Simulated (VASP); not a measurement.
Wanted: the native input for a VASP 6.6.1 run.

```yaml
Task: electric field gradients
Functional: r2SCAN
Potentials_or_basis: VASP PAW PBE potentials, release 64 (La, In_d, Rh_pv)
Cutoff: 520 eV
k_mesh: 7 × 7 × 3
Occupations: fermi-dirac, width 0.05 eV
Spin: no spin polarisation
Dipole_correction: no
Further_INCAR_settings: ALGO = Normal; EDIFF = 1e-08; NBANDS = 82
```

La2In8Rh:

```
CELL_PARAMETERS angstrom
4.69800 0.00000 0.00000
0.00000 4.69800 0.00000
0.00000 0.00000 12.34400
ATOMIC_POSITIONS crystal
La 0.00000 0.00000 0.30651
La 0.00000 0.00000 0.69349
In 0.50000 0.00000 0.50000
In 0.00000 0.50000 0.50000
In 0.50000 0.00000 0.11949
In 0.00000 0.50000 0.11949
In 0.50000 0.00000 0.88051
In 0.00000 0.50000 0.88051
In 0.50000 0.50000 0.30792
In 0.50000 0.50000 0.69208
Rh 0.00000 0.00000 0.00000
```

One way to write it, as run:

POSCAR

```
La2In8Rh
1.0
    4.6980000000      0.0000000000      0.0000000000
    0.0000000000      4.6980000000      0.0000000000
    0.0000000000      0.0000000000     12.3440000000
La In Rh
2 8 1
Direct
    0.0000000000      0.0000000000      0.3065056940
    0.0000000000      0.0000000000      0.6934943060
    0.5000000000      0.0000000000      0.5000000000
    0.0000000000      0.5000000000      0.5000000000
    0.5000000000      0.0000000000      0.1194901135
    0.0000000000      0.5000000000      0.1194901135
    0.5000000000      0.0000000000      0.8805098865
    0.0000000000      0.5000000000      0.8805098865
    0.5000000000      0.5000000000      0.3079231313
    0.5000000000      0.5000000000      0.6920768687
    0.0000000000      0.0000000000      0.0000000000
```

INCAR.step1

```
PREC     = Accurate       # precision mode
ENCUT    = 520            # plane-wave cutoff, eV
ISMEAR   = -1             # smearing method
SIGMA    = 0.05           # smearing width, eV
LREAL    = False          # projectors in reciprocal space
LASPH    = True           # aspherical terms in the spheres
NELM     = 100            # most SCF steps
NBANDS   = 82             # bands
GGA      = PE             # functional
ALGO     = Normal         # electronic algorithm
EDIFF    = 1E-4           # SCF threshold, eV
LWAVE    = True           # write WAVECAR
LCHARG   = False          # write CHGCAR
KPAR     = 4
```

INCAR.step2

```
PREC     = Accurate       # precision mode
ENCUT    = 520            # plane-wave cutoff, eV
EDIFF    = 1E-8           # SCF threshold, eV
ISMEAR   = -1             # smearing method
SIGMA    = 0.05           # smearing width, eV
LREAL    = False          # projectors in reciprocal space
LASPH    = True           # aspherical terms in the spheres
NELM     = 100            # most SCF steps
ALGO     = Normal         # electronic algorithm
ISIF     = 2              # what is computed and relaxed
LWAVE    = False          # write WAVECAR
LCHARG   = False          # write CHGCAR
METAGGA  = R2SCAN         # meta-GGA
LMIXTAU  = True         
LEFG     = True         
NBANDS   = 82             # bands
ISTART   = 1            
KPAR     = 4
```

KPOINTS

```
Automatic mesh
0
Gamma
  7 7 3
```

Potentials or basis: VASP PAW PBE potentials, release 64 (La, In_d, Rh_pv).

Launch:

```sh
$ cat potpaw_PBE.64/La/POTCAR potpaw_PBE.64/In_d/POTCAR potpaw_PBE.64/Rh_pv/POTCAR > POTCAR
$ cp INCAR.step1 INCAR
$ mpirun -np 4 vasp_std > vasp.out
$ cp INCAR.step2 INCAR
$ mpirun -np 4 vasp_std > vasp.out
```

Results of the run:

| Quantity | Value |
| --- | --- |
| Pressure | 1.2 GPa |
| Largest force | 0.152 eV/Å |
| Band gap on the k mesh | zero (an odd number of electrons rules out a gap without spin polarisation) |
| Largest electric field gradient by atom | La -4.7; In +120.8, +204.9, +93.1 (each value once); Rh -13.0 V/Å² |

Caveat: without QUAD_EFG the Cq values of the log hold for a quadrupole moment of 1 mb, not for the nuclei; the PAW data sets were made with another functional, which shifts forces and pressure a little; spin-orbit coupling is left out, which moves the levels of the heavy elements.

Run time: 26 min on 4 MPI ranks on Oxide Virtual Turin-like Processor, on a shared host, peak memory 0.64 GiB a rank.
